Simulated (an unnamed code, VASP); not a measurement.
# Two plane-wave programs on BaS

```
Ba S
1.0
     0.00000    3.43917    3.65403
     3.43917    0.00000    3.65403
     3.43917    3.43917    0.00000
Ba S
1 1
Cartesian
  0.0000 0.0000 0.0000
  1.7196 1.7196 1.8270
```

Change from the starting cell: epitaxial_xy strain -2.3%.

Alike in both runs: task single point; functional r2SCAN; k mesh 6 × 6 × 6; no spin polarisation.

|  | VASP | unnamed code |
| --- | --- | --- |
| version | VASP 6.6.1 | unnamed code |
| potentials or method | VASP PAW PBE potentials, release 64 (Ba_sv, S) | plane waves, PAW |
| plane-wave cutoff (eV) | 550 | 500 |
| occupations | gaussian, width 0.01 eV | fixed |
| valence electrons in the cell | 16 | 16 |

|  | VASP | unnamed code | unnamed code less VASP |
| --- | --- | --- | --- |
| gap on the k mesh at the Fermi level (eV) | 3.06 | 3.05 | -0.012 |
| pressure (GPa) | 0.6 | 0.2 | -0.43 |
| traceless stress, the component that is largest in VASP (GPa) | -0.15 | -0.17 | -0.021 |

VASP's potentials were made for PBE, not for r2SCAN.

Spin-orbit coupling is off throughout.

Cost of the runs:

- unnamed code: 12 s of wall time on 4 threads (processor not recorded), started by `dft run input.yaml --threads 4 --pin off --max-ram 3686MiB --backend cpu --events-out ev --progress --plain --runs-dir out`.

Each time is that of a single run on a host shared with other jobs, which can slow it. A time includes anything else that the run computed. The unnamed code was a development build.
